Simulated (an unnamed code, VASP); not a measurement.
Two plane-wave programs on TiNi

```
CELL_PARAMETERS angstrom
2.97087 0.00000 0.00000
0.00000 2.97087 0.00000
0.00000 0.00000 2.97087
ATOMIC_POSITIONS crystal
Ti 0.50000 0.50000 0.50000
Ni 0.00000 0.00000 0.00000
```

Alike in both runs: functional PBEsol; k mesh 14 × 14 × 14; occupations gaussian, width 0.1 eV; collinear spin.

The unnamed code relaxed the structure, and its values are those at the end. VASP's run is a single point on that final structure, the one shown.

|  | VASP | unnamed code |
| --- | --- | --- |
| version | VASP 6.6.1 | unnamed code |
| potentials or method | VASP PAW PBE potentials, release 64 (Ti_sv, Ni) | scalar-relativistic, plane waves, PAW |
| plane-wave cutoff (eV) | 520 | 420 |
| valence electrons in the cell | 22 | 30 |

VASP gave:

```
gap on the k mesh at the Fermi level (eV) : none
pressure (GPa)                            : -0.2
net moment per atom (μB)                  : 0.00
```

Problem. What did the unnamed code give for the same quantities?

Solution. gap on the k mesh at the Fermi level (eV): none; pressure (GPa): 0.0; net moment per atom (μB): 0.00.

VASP's potentials were made for PBE, not for PBEsol. A gap of «none» marks a metal or a gap that the smearing closes. The functional is the same, so the differences come from potentials, cutoffs and numerics. VASP's potentials hold 22 valence electrons a cell and the unnamed code's 30, so a difference there can come from the potentials and not from the codes. The unnamed code's warnings: seeded moment not kept.

How long it took:

- unnamed code: 66 s of wall time on 1 thread of an Intel Xeon at 2.5 GHz (Skylake/Cascade Lake), started by `dft run input.yaml --threads 1 --pin off --max-ram 2560MiB --backend cpu --events-out ev --progress --plain --runs-dir out`.

Each run was timed once on a shared host, so it is rough. The unnamed code's time covers its whole relaxation, of 3 steps. The unnamed code was a development build. These times show the scale of the cost.
